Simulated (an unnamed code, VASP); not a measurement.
## TiAl3 in VASP and in the unnamed code

```xyz
4
Lattice="-1.8893 1.8893 4.2418 1.8893 -1.8893 4.2418 1.8893 1.8893 -4.2418" Properties=species:S:1:pos:R:3 pbc="T T T"
Ti    0.0000    0.0000    0.0000
Al    0.0000    0.0000    4.2418
Al    0.0000    1.8893    2.1209
Al    1.8893    0.0000    2.1209
```

Alike in both runs: functional LDA; k mesh 16 × 16 × 16; occupations gaussian, width 0.1 eV; no spin polarisation.

The unnamed code relaxed the structure, and its values are those at the end. VASP's run is a single point on that final structure, the one shown.

|  | VASP | unnamed code |
| --- | --- | --- |
| version | VASP 6.6.1 | unnamed code |
| potentials or method | VASP PAW LDA potentials, release 64 (Ti_sv, Al) | scalar-relativistic, plane waves, PAW |
| plane-wave cutoff (eV) | 520 | 520 |
| valence electrons in the cell | 21 | 21 |

VASP gave:

- gap on the k mesh at the Fermi level (eV): none
- pressure (GPa): 0.2

Q: Which values does the unnamed code return?

A: gap on the k mesh at the Fermi level (eV): none; pressure (GPa): 0.0.

The unnamed code warns that its potentials were made for another functional, while VASP's fit it. LDA's correlation is that of Perdew and Zunger in VASP and of Perdew and Wang (1992) in the unnamed code. A gap of «none» marks a metal or a gap that the smearing closes.

How long it took:

|  | VASP | unnamed code |
| --- | --- | --- |
| wall time | not given | 119 s |
| run on | 1 core | 2 threads |
| processor | Intel Xeon 8259CL | Arm Neoverse N1 |
| launch command | `mpirun -np 1 vasp_std > vasp.out` | `dft run input.yaml --threads 2 --pin off --max-ram 4096MiB --backend cpu --events-out ev --progress --plain --runs-dir out` |

Each run was timed once on a shared host, so it is rough. The unnamed code's time covers its whole relaxation, of 5 steps. The unnamed code was a development build.
